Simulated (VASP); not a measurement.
Set up this calculation in VASP 6.6.1, as the native input.

```
Task                   : single point
Functional             : PBE
Potentials or basis    : VASP PAW PBE potentials, release 64 (Sn_d, As)
Cutoff                 : 520 eV
k mesh                 : 2 × 2 × 6
Occupations            : gaussian, width 0.1 eV
Spin                   : no spin polarisation
Dipole correction      : no
Further INCAR settings : ALGO = Normal; EDIFF = 1e-07; NBANDS = 54
```

The structure of Sn2As3 lies in POSCAR:

```
Sn2As3
1.0
    7.9028050536      0.0000000000      0.0000000000
    0.0000000000      7.9028050536      0.0000000000
    0.0000000000      0.0000000000      3.7357090265
Sn As
4 6
Direct
    0.3354777199      0.8354777199      0.0000000000
    0.1645222801      0.3354777199      0.0000000000
    0.6645222801      0.1645222801      0.0000000000
    0.8354777199      0.6645222801      0.0000000000
    0.0000000000      0.0000000000      0.0000000000
    0.5000000000      0.5000000000      0.0000000000
    0.1416704337      0.6416704337      0.5000000000
    0.3583295663      0.1416704337      0.5000000000
    0.8583295663      0.3583295663      0.5000000000
    0.6416704337      0.8583295663      0.5000000000
```

One way to write it, as run:

INCAR

```
PREC     = Accurate       # precision mode
ENCUT    = 520            # plane-wave cutoff, eV
EDIFF    = 1E-7           # SCF threshold, eV
ISMEAR   = 0              # smearing method
SIGMA    = 0.1            # smearing width, eV
LREAL    = False          # projectors in reciprocal space
LASPH    = True           # aspherical terms in the spheres
NELM     = 80             # most SCF steps
ALGO     = Normal         # electronic algorithm
ISIF     = 2              # what is computed and relaxed
LWAVE    = False          # write WAVECAR
LCHARG   = False          # write CHGCAR
GGA      = PE             # functional
NBANDS   = 54             # bands
```

KPOINTS

```
Automatic mesh
0
Gamma
  2 2 6
```

Potentials or basis: VASP PAW PBE potentials, release 64 (Sn_d, As).

Run with:

```sh
$ cat potpaw_PBE.64/Sn_d/POTCAR potpaw_PBE.64/As/POTCAR > POTCAR
$ mpirun -np 1 vasp_std > vasp.out
```

It gave:

```yaml
Pressure: -0.2 GPa
Largest_force: 0.027 eV/Å
Band_gap_on_the_k_mesh: zero (bands 43 and 44 overlap by 2.39 eV)
```

Caveat: the k points lie up to 0.40 Å⁻¹ apart, too coarse for converged energies and pressures of a metal; spin-orbit coupling is left out, which moves the levels of the heavy elements.

Wall time 91 s on 1 thread of Intel(R) Xeon(R) 6975P-C (Granite Rapids), on a shared host, peak memory 0.36 GiB.
